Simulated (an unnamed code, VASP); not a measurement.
Two plane-wave programs on ZnS

```xyz
4
Lattice="3.8110 0.0000 0.0000 -1.9055 3.3004 0.0000 0.0000 0.0000 6.2340" Properties=species:S:1:pos:R:3 pbc="T T T"
Zn    1.9055    1.1001    3.1170
Zn    0.0000    2.2003    0.0000
S     1.9055    1.1001    5.5171
S     0.0000    2.2003    2.4001
```

Alike in both runs: task single point; functional PBE-based screened hybrid with a share of 0.15 of exact exchange and HFSCREEN = 0.2078699; k mesh 5 × 5 × 3; occupations fermi-dirac, width 0.05 eV; no spin polarisation.

```csv
,VASP,unnamed code
version,VASP 6.6.1,unnamed code
potentials or method,"VASP PAW PBE potentials, release 64 (Zn, S)",unnamed-code PAW
plane-wave cutoff (eV),520,420
valence electrons in the cell,36,36
```

```tsv
	VASP	unnamed code	unnamed code less VASP
gap on the k mesh at the Fermi level (eV)	2.97	2.97	+0.003
least direct gap on the mesh (eV)	2.97	2.97	+0.003
pressure (GPa)	2.0	1.9	-0.06
traceless stress, the component that is largest in VASP (GPa)	-1.49	-1.49	+0.005
rms of the force components (eV/Å)	0.190	0.189	-0.0011
```

VASP's potentials were made for PBE, not for PBE-based screened hybrid. Atom by atom the forces differ by 0.001 eV/Å (rms over components). The functional is the same, so the differences come from potentials, cutoffs and numerics.

Noted on the unnamed code's run: odd divisions of the mesh miss points on the zone boundary, where band edges often lie, so the gap on the mesh can be too wide.

Cost of the runs:

- unnamed code: 49 s of wall time on 1 thread of an Intel Xeon at 2.3 GHz, started by `dft run input.yaml --threads 1 --pin off --max-ram 3584MiB --backend cpu --events-out ev --progress --plain --runs-dir out`.

Each run was timed once on a host shared with other jobs, which can slow it. A time includes anything else that the run computed. The unnamed code was a development build.
